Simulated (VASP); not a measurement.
Runs of VASP 6.6.1 on GaSb. The structure is that of space group I-4m2 (No. 119), or close to it. The cells are those of the table. 

| cell | gap on the mesh (eV) | pressure (GPa) |
| --- | --- | --- |
| a = 4.164 Å, angles 98.2, 98.2, 135.6°, 2 atoms | none | (a) |
| a = 4.248 Å, angles 98.2, 98.2, 135.6°, 2 atoms | none | -5.4 |
| a = 4.206 Å, angles 98.2, 98.2, 135.6°, 2 atoms | none | -4.2 |
| a = 4.120 Å, angles 98.2, 98.2, 135.6°, 2 atoms | none | -0.9 |
| a = 4.289 Å, angles 98.2, 98.2, 135.6°, 2 atoms | none | (b) |

Alike in all rows: task single point; level LDA; potentials or basis VASP PAW LDA potentials, release 64 (Ga_d, Sb); no spin polarisation; k mesh 8 × 8 × 8; cutoff (eV) 500; smearing fermi-dirac 0.05 eV.

Fill in the values left out.

(a) -2.7; (b) -6.5.

Caveats: spin-orbit coupling is left out, which moves the levels of the heavy elements; the cell stands under tension (at least some runs).

A k mesh can miss the band edges, and the runs leave out spin-orbit coupling on Ga, Sb.

A gap of «none» marks levels without a gap at the run's occupations.

Time and hardware: 5 timed runs behind this (LDA single point; inputs of 2 atoms) needed 25 to 28 s of wall time each (median 26 s), on one MPI rank of AMD EPYC 7R13 (Zen 3). Launch command: `mpirun -np 1 vasp_std > vasp.out`. The hosts were shared, so the times are rough.
